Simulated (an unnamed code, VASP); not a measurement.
## Two plane-wave programs on Ti3H

INCAR

```
PREC = Accurate
ENCUT = 520
EDIFF = 1E-6
ISMEAR = 0
SIGMA = 0.1
LREAL = F
LASPH = T
NELM = 60
ALGO = Normal
ISIF = 2
LWAVE = F
LCHARG = F
LDIPOL = T
IDIPOL = 3
DIPOL = 0.5 0.5 0.318
GGA = PE
NBANDS = 47
```

The input KPOINTS:

```
Automatic mesh
0
Gamma
  6 6 1
```

File POSCAR:

```
Ti3H
1.0
    4.6039800811      0.0000000000      0.0000000000
   -2.3019900405      3.9871637087      0.0000000000
    0.0000000000      0.0000000000     22.4969948581
Ti H
6 2
Direct
    0.6666666667      0.3333333333      0.1778015253
    0.3333333333      0.6666666667      0.2195752601
    0.0000000000      0.0000000000      0.2613489950
    0.6666666667      0.3333333333      0.2980583739
    0.3333333333      0.6666666667      0.3304600279
    0.0000000000      0.0000000000      0.3776946615
    0.2863074238      0.7136925762      0.4403696992
    0.3803592429      0.6196407571      0.4403696992
```

Input for the unnamed code:

```yaml
crystal:
  lattice:
    - [4.6039800811, 0.0, 0.0]
    - [-2.3019900405, 3.9871637087, 0.0]
    - [0.0, 0.0, 22.4969948581]
  atoms:
    - { symbol: Ti, position: [0.6666666667, 0.3333333333, 0.1778015253] }
    - { symbol: Ti, position: [0.3333333333, 0.6666666667, 0.2195752601] }
    - { symbol: Ti, position: [0.0, 0.0, 0.261348995] }
    - { symbol: Ti, position: [0.6666666667, 0.3333333333, 0.2980583739] }
    - { symbol: Ti, position: [0.3333333333, 0.6666666667, 0.3304600279] }
    - { symbol: Ti, position: [0.0, 0.0, 0.3776946615] }
    - { symbol: H, position: [0.2863074238, 0.7136925762, 0.4403696992] }
    - { symbol: H, position: [0.3803592429, 0.6196407571, 0.4403696992] }
basis:
  ecutwfc: 420
kpoints:
  mp_grid: { grid: [6, 6, 1] }
hamiltonian:
  xc: pbe
scf:
  occupations: { method: gaussian, width: 0.1 }
output:
  forces: true
  eigenvalues: true
efield:
  axis: 3
  dipole_correction: true
  ramp_width: 0.04
```

Alike in both runs: task single point; functional PBE; k mesh 6 × 6 × 1; occupations gaussian, width 0.1 eV; no spin polarisation.

|  | VASP | unnamed code |
| --- | --- | --- |
| version | VASP 6.6.1 | unnamed code |
| potentials or method | VASP PAW PBE potentials, release 64 (Ti_sv, H) | scalar-relativistic, plane waves, PAW |
| plane-wave cutoff (eV) | 520 | 420 |
| valence electrons in the cell | 74 | 74 |

```tsv
	VASP	unnamed code	unnamed code less VASP
gap on the k mesh at the Fermi level (eV)	none	none	-
rms of the force components (eV/Å)	0.439	0.443	+0.0036
```

Atom by atom the forces differ by 0.007 eV/Å (rms over components). A gap of «none» marks a metal or a gap that the smearing closes.

Run times:

- unnamed code: 24 s of wall time on 1 thread of an Arm Neoverse V1, started by `dft run input.yaml --threads 1 --pin off --max-ram 3072MiB --backend cpu --events-out ev --progress --plain --runs-dir out`.

Each time is that of a single run on a host shared with other jobs, which can slow it. A run may also have computed things that aren't shown. The unnamed code was a development build. These times show the scale of the cost.
